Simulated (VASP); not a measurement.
Set up this calculation in VASP 6.6.1, as the native input.

```
Task                   : single point
Functional             : PBE
Potentials or basis    : VASP PAW PBE potentials, release 64 (Si, Cl)
Cutoff                 : 500 eV
k mesh                 : 5 × 5 × 5
Occupations            : gaussian, width 0.2 eV
Spin                   : no spin polarisation
Dipole correction      : no
Further INCAR settings : ALGO = Normal; EDIFF = 1e-06; NBANDS = 20
```

The structure of Si4Cl lies in POSCAR:

```
Si4Cl
1.0
   -2.3272799058      2.3272799058      4.9751456651
    2.3272799058     -2.3272799058      4.9751456651
    2.3272799058      2.3272799058     -4.9751456651
Si Cl
4 1
Direct
    0.5000000000      0.0000000000      0.5000000000
    0.0000000000      0.5000000000      0.5000000000
    0.3683389072      0.3683389072      0.0000000000
    0.6316610928      0.6316610928      0.0000000000
    0.0000000000      0.0000000000      0.0000000000
```

The cell was generated, and may not be a known phase.

The input as run:

INCAR

```
SYSTEM = Si4Cl
ALGO = Normal
EDIFF = 1E-6
ENCUT = 500
GGA = PE
GGA_COMPAT = .False.
ISIF = 2
ISMEAR = 0
LASPH = .True.
LCHARG = .False.
LREAL = .False.
LWAVE = .False.
NBANDS = 20
NELM = 120
PREC = Accurate
SIGMA = 0.2
```

KPOINTS

```
k-points
0
Gamma
  5 5 5
  0 0 0
```

Potentials or basis: VASP PAW PBE potentials, release 64 (Si, Cl).

Launch:

```sh
$ cat potpaw_PBE.64/Si/POTCAR potpaw_PBE.64/Cl/POTCAR > POTCAR
$ mpirun -np 1 vasp_std > vasp.out
```

Results of the run:

| Item | Value |
| --- | --- |
| Pressure | 0.2 GPa |
| Band gap on the k mesh | zero (an odd number of electrons rules out a gap without spin polarisation) |

Caveat: an odd number of electrons without spin polarisation forces a metal; a magnetic or distorted state may lie lower.

Wall time 85 s on 1 thread of Intel Xeon 8481C, on a shared host, peak memory 0.3 GiB.
